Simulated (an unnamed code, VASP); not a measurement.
**GaN in VASP and in the unnamed code**

POSCAR

```
GaN
1.0
   -2.2489367689     -2.2489367689      0.0000000000
    2.2489367689     -2.2489367689      0.0000000000
    0.0000000000      0.0000000000     13.4957470756
Ga N
4 4
Direct
    0.5000000000      0.5000000000      0.1249803043
    0.0000000000      0.0000000000      0.2916207101
    0.5000000000      0.5000000000      0.4582611159
    0.0000000000      0.0000000000      0.6249015217
    0.5000000000      0.0000000000      0.2083005072
    0.0000000000      0.5000000000      0.3749409130
    0.5000000000      0.0000000000      0.5415813188
    0.0000000000      0.5000000000      0.0416601014
```

INCAR.step1

```
SYSTEM = GaN
ALGO = Normal
EDIFF = 1E-4
ENCUT = 520
GGA = PE
ISMEAR = 0
LASPH = .TRUE.
LCHARG = .FALSE.
LREAL = .FALSE.
LWAVE = .TRUE.
NBANDS = 46
NELM = 60
PREC = Accurate
SIGMA = 0.05
```

INCAR.step2

```
SYSTEM = GaN
ALGO = Normal
EDIFF = 1E-6
ENCUT = 520
ISIF = 2
ISMEAR = 0
ISTART = 1
LASPH = .TRUE.
LCHARG = .FALSE.
LMIXTAU = .TRUE.
LREAL = .FALSE.
LWAVE = .FALSE.
METAGGA = R2SCAN
NBANDS = 46
NELM = 60
PREC = Accurate
SIGMA = 0.05
```

KPOINTS

```
k-points
0
G
  8 8 3
  0 0 0
```

Input for the unnamed code:

```yaml
crystal:
  lattice:
    - [-2.2489367689, -2.2489367689, 0.0]
    - [2.2489367689, -2.2489367689, 0.0]
    - [0.0, 0.0, 13.4957470756]
  atoms:
    - { symbol: Ga, position: [0.5, 0.5, 0.1249803043] }
    - { symbol: Ga, position: [0.0, 0.0, 0.2916207101] }
    - { symbol: Ga, position: [0.5, 0.5, 0.4582611159] }
    - { symbol: Ga, position: [0.0, 0.0, 0.6249015217] }
    - { symbol: "N", position: [0.5, 0.0, 0.2083005072] }
    - { symbol: "N", position: [0.0, 0.5, 0.374940913] }
    - { symbol: "N", position: [0.5, 0.0, 0.5415813188] }
    - { symbol: "N", position: [0.0, 0.5, 0.0416601014] }
basis:
  ecutwfc: 500
kpoints:
  mp_grid: { grid: [8, 8, 3] }
hamiltonian:
  xc: r2scan
scf:
  occupations: { method: gaussian, width: 0.05 }
output:
  forces: true
  stress: true
  eigenvalues: true
  write_density: true
  write_potential: true
  elf: true
  volumetric_format: npy
```

Alike in both runs: task single point; functional r2SCAN; k mesh 8 × 8 × 3; occupations gaussian, width 0.05 eV; no spin polarisation.

|  | VASP | unnamed code |
| --- | --- | --- |
| version | VASP 6.6.1 | unnamed code |
| potentials or method | VASP PAW PBE potentials, release 64 (Ga_d, N), cutoff 520 eV | scalar-relativistic, plane waves, PAW |
| valence electrons in the cell | 72 | 72 |

The unnamed code gave:

```
gap on the k mesh at the Fermi level (eV)                     : 0.03
least direct gap on the mesh (eV)                             : 0.09
pressure (GPa)                                                : -1.0
traceless stress, the component that is largest in VASP (GPa) : 0.83
rms of the force components (eV/Å)                            : 0.553
```

Question: Which values does VASP return?

Answer: gap on the k mesh at the Fermi level (eV): 0.03; least direct gap on the mesh (eV): 0.09; pressure (GPa): -0.4; traceless stress, the component that is largest in VASP (GPa): 0.99; rms of the force components (eV/Å): 0.551.

VASP's potentials were made for PBE, not for r2SCAN. Atom by atom the forces differ by 0.025 eV/Å (rms over components). The unnamed code's warnings: xc potential rough in thin density.

How long it took:

|  | VASP | unnamed code |
| --- | --- | --- |
| wall time | not given | 98 s |
| run on | 1 core | 2 threads |
| processor | AMD EPYC 7R13 | Intel Xeon at 2.5 GHz (Skylake/Cascade Lake) |
| launch command | `mpirun -np 1 vasp_std > vasp.out` | `dft run input.yaml --threads 2 --pin off --max-ram 5120MiB --backend cpu --events-out ev --progress --plain --runs-dir out` |

Each run was timed once on a shared host, so it is rough. A time includes anything else that the run computed. The unnamed code was a development build. These times show the scale of the cost.
